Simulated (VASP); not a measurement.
**ZrN: single point with PBEsol**

The system is ZrN.

```
CELL_PARAMETERS angstrom
0.00000 2.35246 2.35246
2.35246 0.00000 2.35246
2.35246 2.35246 0.00000
ATOMIC_POSITIONS crystal
Zr 0.50000 0.50000 0.50000
N 0.00000 0.00000 0.00000
```

- Program: VASP 6.6.1
- Task: single point
- Functional: PBEsol
- Potentials or basis: VASP PAW PBE potentials, release 64 (Zr_sv, N)
- Cutoff: 600 eV
- k mesh: 11 × 11 × 11
- Occupations: methfessel-paxton, width 0.1 eV
- Spin: no spin polarisation

- Pressure: -21.3 GPa
- Band gap on the k mesh: zero (an odd number of electrons rules out a gap without spin polarisation)

Levels at points of the mesh, in eV from the Fermi level:
| k point | band 6 | band 7 | band 8 | band 9 | band 10 | band 11 | band 12 | band 13 |
| --- | --- | --- | --- | --- | --- | --- | --- | --- |
| (0.00, 0.00, 0.00) | -2.46 | -2.46 | -2.46 | -0.33 | -0.33 | -0.33 | 1.46 | 1.46 |

It took 46 s on 1 thread of Intel Xeon 8259CL, with other jobs on the host, peak memory 0.17 GiB.

Caveat: the cell stands under tension; the PAW data sets were made with another functional, which shifts forces and pressure a little; an odd number of electrons without spin polarisation forces a metal; a magnetic or distorted state may lie lower.
